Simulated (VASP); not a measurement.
BaGaGeH, 8 atoms in the cell. The cell holds a disordered packing, 8 atoms: a = 4.538 Å, b = 5.920 Å, c = 6.547 Å, α = 90.31°, β = 95.17°, γ = 90.86°. 

| Property | Result |
| --- | --- |
| Program | VASP 6.6.1 |
| Task | single point |
| Functional | PBE |
| Potentials or basis | VASP PAW PBE potentials, release 64 (Ge_d, Ba_sv, Ga_d, H) |
| Cutoff | 410 eV |
| k mesh | 3 × 3 × 2 |
| Occupations | methfessel-paxton, width 0.15 eV |
| Spin | no spin polarisation |
| Dipole correction | no |
| Further INCAR settings | ALGO = Normal; EDIFF = 1e-06; NBANDS = 48 |

Potentials or basis: VASP PAW PBE potentials, release 64 (Ge_d, Ba_sv, Ga_d, H).

Launch:

```bash
$ cat potpaw_PBE.64/Ge_d/POTCAR potpaw_PBE.64/Ba_sv/POTCAR potpaw_PBE.64/Ga_d/POTCAR potpaw_PBE.64/H/POTCAR > POTCAR
$ mpirun -np 1 vasp_std > vasp.out
```

Hardware: 1 thread of AMD EPYC (Zen 3), on a shared host.

Estimate the wall time of this run.

Wall time 62 s on 1 thread of AMD EPYC (Zen 3) (shared host), peak memory 0.22 GiB. Counts: scf iterations 14, k points 10.
